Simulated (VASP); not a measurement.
# BaZrO3 (Pm-3m) in VASP: single point with PBEsol

Aim: the single point of BaZrO3 with PBEsol.

Everything below comes from runs of VASP 6.6.1. Logs are shortened: lines on timing, memory, paths and dates and some standing lists are left out, and cuts for length are marked.

### 1 The cell of the first run

The structure is cubic, space group Pm-3m (No. 221). The conventional cell has a = 4.181 Å, b = 4.181 Å, c = 4.181 Å, α = 90.00°, β = 90.00°, γ = 90.00°. Within 3.9 Å of Ba (site symmetry m-3m) lie 12 O at 2.96 Å and 8 Zr at 3.62 Å. Zr (site symmetry m-3m) has 6 O at 2.09 Å within 2.8 Å. Within 2.8 Å of O (site symmetry 4/mmm) lie 2 Zr at 2.09 Å.

### 2 Single point, PBEsol

File INCAR:

```
ALGO = Normal
EDIFF = 1E-6
ENCUT = 1340
GGA = PS
GGA_COMPAT = F
ISIF = 2
ISMEAR = 0
LASPH = T
LCHARG = F
LREAL = F
LWAVE = F
NBANDS = 28
NELM = 120
PREC = Accurate
SIGMA = 0.02
```

File KPOINTS:

```
k-points
0
Gamma
  6 6 6
```

File POSCAR:

```
BaZrO3
1.0
    4.1806569948      0.0000000000      0.0000000000
    0.0000000000      4.1806569948      0.0000000000
    0.0000000000      0.0000000000      4.1806569948
Ba Zr O
1 1 3
Direct
    0.0000000000      0.0000000000      0.0000000000
    0.5000000000      0.5000000000      0.5000000000
    0.5000000000      0.5000000000      0.0000000000
    0.5000000000      0.0000000000      0.5000000000
    0.0000000000      0.5000000000      0.5000000000
```

Potentials or basis: VASP PAW PBE potentials, release 64 (Ba_sv, Zr_sv, O_h).

Launch:

```console
$ cat potpaw_PBE.64/Ba_sv/POTCAR potpaw_PBE.64/Zr_sv/POTCAR potpaw_PBE.64/O_h/POTCAR > POTCAR
$ mpirun -np 1 vasp_std > vasp.out
```

OUTCAR:

```text
EDIFF = 1E-6
   ENCUT = 1340
   GGA = PS
   ISIF = 2
   ISMEAR = 0
   LASPH = T
   LREAL = F
   NELM = 120
   PREC = Accurate

 ion  position               nearest neighbor table
   1  0.000  0.000  0.000-   3 2.96   4 2.96   5 2.96   4 2.96   5 2.96   3 2.96   5 2.96   5 2.96
                             3 2.96   4 2.96   4 2.96   3 2.96   2 3.62   2 3.62   2 3.62   2 3.62
   2  0.500  0.500  0.500-   3 2.09   4 2.09   5 2.09   3 2.09   4 2.09   5 2.09   1 3.62   1 3.62
                             1 3.62   1 3.62   1 3.62   1 3.62   1 3.62   1 3.62
   3  0.500  0.500  0.000-   2 2.09   2 2.09   1 2.96   1 2.96   1 2.96   1 2.96
   4  0.500  0.000  0.500-   2 2.09   2 2.09   1 2.96   1 2.96   1 2.96   1 2.96
   5  0.000  0.500  0.500-   2 2.09   2 2.09   1 2.96   1 2.96   1 2.96   1 2.96

  LATTYP: Found a simple cubic cell.
 ALAT       =     4.1806569948

  Lattice vectors:

 A1 = (   4.1806569948,   0.0000000000,   0.0000000000)
 A2 = (   0.0000000000,   4.1806569948,   0.0000000000)
 A3 = (   0.0000000000,   0.0000000000,   4.1806569948)

Analysis of symmetry for initial positions (statically):
=====================================================================
 Subroutine PRICEL returns:
 Original cell was already a primitive cell.

 Routine SETGRP: Setting up the symmetry group for a
 simple cubic supercell.

 Subroutine GETGRP returns: Found 48 space group operations
 (whereof 48 operations were pure point group operations)
 out of a pool of 48 trial point group operations.

The static configuration has the point symmetry O_h .

Analysis of symmetry for dynamics (positions and initial velocities):
=====================================================================
 Subroutine PRICEL returns:
 Original cell was already a primitive cell.

 Routine SETGRP: Setting up the symmetry group for a
 simple cubic supercell.

 Subroutine GETGRP returns: Found 48 space group operations
 (whereof 48 operations were pure point group operations)
 out of a pool of 48 trial point group operations.

The dynamic configuration has the point symmetry O_h .

 Subroutine INISYM returns: Found 48 space group operations
 (whereof 48 operations are pure point group operations),
 and found     1 'primitive' translations

----------------------------------------------------------------------------------------

                                     Primitive cell

  volume of cell :      73.0691

  direct lattice vectors                    reciprocal lattice vectors
     4.180656995  0.000000000  0.000000000     0.239196854  0.000000000  0.000000000
     0.000000000  4.180656995  0.000000000     0.000000000  0.239196854  0.000000000
     0.000000000  0.000000000  4.180656995     0.000000000  0.000000000  0.239196854

  length of vectors
     4.180656995  4.180656995  4.180656995     0.239196854  0.239196854  0.239196854

  position of ions in fractional coordinates (direct lattice)
     0.000000000  0.000000000  0.000000000
     0.500000000  0.500000000  0.500000000
     0.500000000  0.500000000  0.000000000
     0.500000000  0.000000000  0.500000000
     0.000000000  0.500000000  0.500000000

  ion indices of the primitive-cell ions
   primitive index   ion index
                 1           1
                 2           2
                 3           3
                 4           4
                 5           5

----------------------------------------------------------------------------------------

 KPOINTS: k-points

Automatic generation of k-mesh.
 Grid dimensions read from file:
 generate k-points for:    6    6    6

 Generating k-lattice:

  Cartesian coordinates                     Fractional coordinates (reciprocal lattice)
     0.039866142  0.000000000  0.000000000     0.166666667  0.000000000  0.000000000
     0.000000000  0.039866142  0.000000000     0.000000000  0.166666667  0.000000000
     0.000000000  0.000000000  0.039866142     0.000000000  0.000000000  0.166666667

  Length of vectors
     0.039866142  0.039866142  0.039866142

  Shift w.r.t. Gamma in fractional coordinates (k-lattice)
     0.000000000  0.000000000  0.000000000

 Subroutine IBZKPT returns following result:
 ===========================================

 Found     20 irreducible k-points:

 Following reciprocal coordinates:
            Coordinates               Weight
  0.000000  0.000000  0.000000      1.000000
  0.166667  0.000000  0.000000      6.000000
  0.333333  0.000000  0.000000      6.000000
  0.500000  0.000000  0.000000      3.000000
  0.166667  0.166667  0.000000     12.000000
  0.333333  0.166667  0.000000     24.000000
[... 12 lines left out ...]
  0.500000  0.500000  0.333333      6.000000
  0.500000  0.500000  0.500000      1.000000
   k-points           NKPTS =     20   k-points in BZ     NKDIM =     20   number of bands    NBANDS=     28
   number of dos      NEDOS =    301   number of ions     NIONS =      5
   total plane-waves  NPLWV = 125000
   dimension x,y,z NGX =    50 NGY =   50 NGZ =   50
   dimension x,y,z NGXF=   100 NGYF=  100 NGZF=  100
   ions per type =               1   1   3
   NGX,Y,Z   is equivalent  to a cutoff of  19.88, 19.88, 19.88 a.u.
   NGXF,Y,Z  is equivalent  to a cutoff of  39.77, 39.77, 39.77 a.u.
 SYSTEM =  unknown system
   PREC   = accura    normal or accurate (medium, high low for compatibility)
   ISTART =      0    job   : 0-new  1-cont  2-samecut
   ICHARG =      2    charge: 1-file 2-atom 10-const
   ISPIN  =      1    spin polarized calculation?
   LNONCOLLINEAR =      F non collinear calculations
   LSORBIT =      F    spin-orbit coupling
   LASPH  =      T    aspherical Exc in radial PAW
   ENCUT  = 1340.0 eV  98.49 Ry    9.92 a.u.  12.48 12.48 12.48*2*pi/ulx,y,z
   NELM   =    120;   NELMIN=  2; NELMDL= -5     # of ELM steps
   EDIFF  = 0.1E-05   stopping-criterion for ELM
   LREAL  =      F    real-space projection
   EDIFFG = 0.1E-04   stopping-criterion for IOM
   NSW    =      0    number of steps for IOM
   IBRION =     -1    ionic relax: 0-MD 1-quasi-New 2-CG
   NFREE  =      0    steps in history (QN), initial steepest desc. (CG)
   ISIF   =      2    stress and relaxation
   ISYM   =      2    0-nonsym 1-usesym 2-fastsym
   POTIM  = 0.5000    time-step for ionic-motion
   TEBEG  =    0.0;   TEEND  =   0.0 temperature during run
   PSTRESS=    0.0 pullay stress
   NELECT =      40.0000    total number of electrons
   NUPDOWN=      -1.0000    fix difference up-down
   EMIN   =  10.00;   EMAX   =-10.00  energy-range for DOS
   EFERMI =   0.00;   METHOD = LEGACY
   ISMEAR =     0;   SIGMA  =   0.02  broadening in eV -4-tet -1-fermi 0-gaus
   EFERMI_NEDOS =   21; number of points for ismear=-14 and -15
   IALGO  =     38    algorithm
   IMIX   =      4    mixing-type and parameters
     AMIX     =   0.40;   BMIX     =  1.00
     AMIX_MAG =   1.60;   BMIX_MAG =  1.00
  volume/ion in A,a.u.               =      14.61        98.62
  Fermi-wavevector in a.u.,A,eV,Ry     =   1.339215  2.530749 24.402004  1.793497
  Thomas-Fermi vector in A             =   2.467624
   LORBIT       =      0    0 simple, 1 ext, 2 COOP (PROOUT), +10 PAW based schemes
   GGA     = PS    functional components
   LHFCALC =     F    Hartree Fock is set to
   AEXX    =    0.0000 exact exchange contribution
   IVDW    =     0    specifies the selected vdW correction
   LEPSILON=     F    determine dielectric tensor
   LRPA    =     F    only Hartree local field effects (RPA)
 non-spin polarized calculation
 Gauss-broadening in eV      SIGMA  =   0.02
  energy-cutoff  :     1340.00
  volume of cell :       73.07
 maximum number of plane-waves:      8217
 NGX is ok and might be reduce to    50
   NGX = 25   NGY = 25   NGZ = 25

 number of electron      40.0000000 magnetization

 Free energy of the ion-electron system (eV)
  ---------------------------------------------------
  ext. energy  EPLUGINS =         0.00000000
  ---------------------------------------------------
  free energy    TOTEN  =       -43.64171349 eV

  energy without entropy =      -43.64171349  energy(sigma->0) =      -43.64171349

 E-fermi :   4.2523     XC(G=0): -11.0644

 val. band max:        4.0011351942   @ k =   0.5000   0.5000   0.5000
 cond. band min:       7.1284703426   @ k =   0.0000   0.0000   0.0000
 fundamental gap:      3.1273351484
 Fermi energy:         4.2523104935

 k-point     1 :       0.0000    0.0000    0.0000
  band No.  band energies     occupation
      1     -42.8228      2.00000
      2     -21.2136      2.00000
      3     -21.0441      2.00000
      4     -21.0441      2.00000
      5     -21.0441      2.00000
      6     -12.2967      2.00000
[... 20 lines left out ...]
     27      11.5534      0.00000
     28      11.5534      0.00000

 k-point     2 :       0.1667    0.0000    0.0000
  band No.  band energies     occupation
      1     -42.8219      2.00000
      2     -21.2866      2.00000
      3     -21.0422      2.00000
      4     -21.0422      2.00000
      5     -21.0219      2.00000
      6     -12.3066      2.00000
[... 20 lines left out ...]
     27      11.5547      0.00000
     28      12.2251      0.00000

 k-point     3 :       0.3333    0.0000    0.0000
  band No.  band energies     occupation
      1     -42.8202      2.00000
      2     -21.4176      2.00000
      3     -21.0384      2.00000
      4     -21.0384      2.00000
      5     -20.9868      2.00000
      6     -12.4204      2.00000
[... 20 lines left out ...]
     27      11.6021      0.00000
     28      11.7991      0.00000

 k-point     4 :       0.5000    0.0000    0.0000
  band No.  band energies     occupation
      1     -42.8193      2.00000
      2     -21.4791      2.00000
      3     -21.0365      2.00000
      4     -21.0365      2.00000
      5     -20.9707      2.00000
      6     -12.4841      2.00000
[... 454 lines left out ...]
     27      12.2816      0.00000
     28      12.9939      0.00000

 k-point    19 :       0.5000    0.5000    0.3333
  band No.  band energies     occupation
      1     -42.8132      2.00000
      2     -21.2920      2.00000
      3     -21.2920      2.00000
      4     -21.2273      2.00000
      5     -21.0846      2.00000
      6     -11.3280      2.00000
[... 20 lines left out ...]
     27      12.5527      0.00000
     28      13.3462      0.00000

 k-point    20 :       0.5000    0.5000    0.5000
  band No.  band energies     occupation
      1     -42.8123      2.00000
      2     -21.2894      2.00000
      3     -21.2894      2.00000
      4     -21.2894      2.00000
      5     -21.0749      2.00000
      6     -11.0303      2.00000
[... 20 lines left out ...]
     27      13.2200      0.00000
     28      13.2200      0.00000

------------------------ aborting loop because EDIFF is reached ----------------------------------------

  FORCE on cell =-STRESS in cart. coord.  units (eV):
  Direction    XX          YY          ZZ          XY          YZ          ZX
  --------------------------------------------------------------------------------------
  -------------------------------------------------------------------------------------
  Total        0.4776163      0.4776163      0.4776163      0.0000000      0.0000000     -0.0000000
  in kB       10.4726385     10.4726385     10.4726385      0.0000000      0.0000000     -0.0000000
  external PRESSURE =      10.4726385 kB  Pullay stress =       0.0000000 kB

 VOLUME and BASIS-vectors are now :
 -----------------------------------------------------------------------------
  energy-cutoff  :     1340.00
  volume of cell :       73.07
      direct lattice vectors                 reciprocal lattice vectors
     4.180656995  0.000000000  0.000000000     0.239196854  0.000000000  0.000000000
     0.000000000  4.180656995  0.000000000     0.000000000  0.239196854  0.000000000
     0.000000000  0.000000000  4.180656995     0.000000000  0.000000000  0.239196854

 POSITION                                       TOTAL-FORCE (eV/Angst)
 -----------------------------------------------------------------------------------
      0.00000      0.00000      0.00000         0.000000      0.000000      0.000000
      2.09033      2.09033      2.09033         0.000000      0.000000      0.000000
      2.09033      2.09033      0.00000         0.000000      0.000000      0.000000
      2.09033      0.00000      2.09033         0.000000      0.000000      0.000000
      0.00000      2.09033      2.09033         0.000000      0.000000      0.000000
 -----------------------------------------------------------------------------------
    total drift:                                0.000000     -0.000000      0.000000

  FREE ENERGIE OF THE ION-ELECTRON SYSTEM (eV)
  ---------------------------------------------------
  free  energy   TOTEN  =       -43.6417134936 eV

  energy  without entropy=      -43.6417134936  energy(sigma->0) =      -43.64171349
```

Run time: 2.4 min. Hardware: 1 thread of Intel Xeon Platinum 8559C (Emerald Rapids), shared host; peak memory 0.45 GiB.

Results:

```
Free energy            : -43.6417 eV
Pressure               : 1.0 GPa
Band gap on the k mesh : 3.13 eV (least direct gap 3.34 eV)
```

Caveat: the PAW data sets were made with another functional, which shifts forces and pressure a little; spin-orbit coupling is left out, which moves the levels of the heavy elements. A k mesh can miss the band edges.
